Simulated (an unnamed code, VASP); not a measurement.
## Two plane-wave programs on SiO2

File INCAR:

```
SYSTEM = SiO2
PREC = Accurate
ENCUT = 600
EDIFF = 1E-6
ISMEAR = -1
SIGMA = 0.05
LREAL = .False.
LASPH = .True.
NELM = 60
ALGO = Normal
ISIF = 3
LWAVE = .False.
LCHARG = .False.
GGA = PE
IBRION = 2
NSW = 100
EDIFFG = -0.005
```

File KPOINTS:

```
Automatic mesh
0
Gamma
  12 12 12
  0 0 0
```

The input POSCAR:

```
SiO2
1.0
    0.0000000000      2.5553258337      2.5553258337
    2.5553258337      0.0000000000      2.5553258337
    2.5553258337      2.5553258337      0.0000000000
Si O
1 2
Direct
    0.0000000000      0.0000000000      0.0000000000
    0.2500000000      0.2500000000      0.2500000000
    0.7500000000      0.7500000000      0.7500000000
```

Input for the unnamed code:

```yaml
crystal:
  lattice:
    - [0.0, 2.5553258337, 2.5553258337]
    - [2.5553258337, 0.0, 2.5553258337]
    - [2.5553258337, 2.5553258337, 0.0]
  atoms:
    - { symbol: Si, position: [0.0, 0.0, 0.0] }
    - { symbol: O, position: [0.25, 0.25, 0.25] }
    - { symbol: O, position: [0.75, 0.75, 0.75] }
kpoints:
  mp_grid: { grid: [12, 12, 12] }
scf:
  occupations: { method: fermi_dirac, width: 0.05 }
hamiltonian:
  xc: pbe
  pseudopotentials: { kind: paw }
output:
  forces: true
  stress: true
relax:
  f_tol: 0.005
  max_steps: 80
  cell: {}
```

Alike in both runs: task relaxation of cell and atoms; functional PBE; k mesh 12 × 12 × 12; occupations fermi-dirac, width 0.05 eV; no spin polarisation.

|  | VASP | unnamed code |
| --- | --- | --- |
| version | VASP 6.6.1 | unnamed code |
| potentials or method | VASP PAW PBE potentials, release 64 (Si, O) | PAW with the unnamed code's default frozen-core files, scalar-relativistic |
| plane-wave cutoff (eV) | 600 | 420 |
| valence electrons in the cell | 16 | 16 |

|  | VASP | unnamed code | unnamed code less VASP |
| --- | --- | --- | --- |
| relaxed volume (Å³/atom) | 8.01 | 8.01 | -0.004 |
| relaxed cell length with the largest relative difference (Å) | 3.240 | 3.239 | -0.0005 |

Noted on VASP's run: the volume moved by over 15 %.
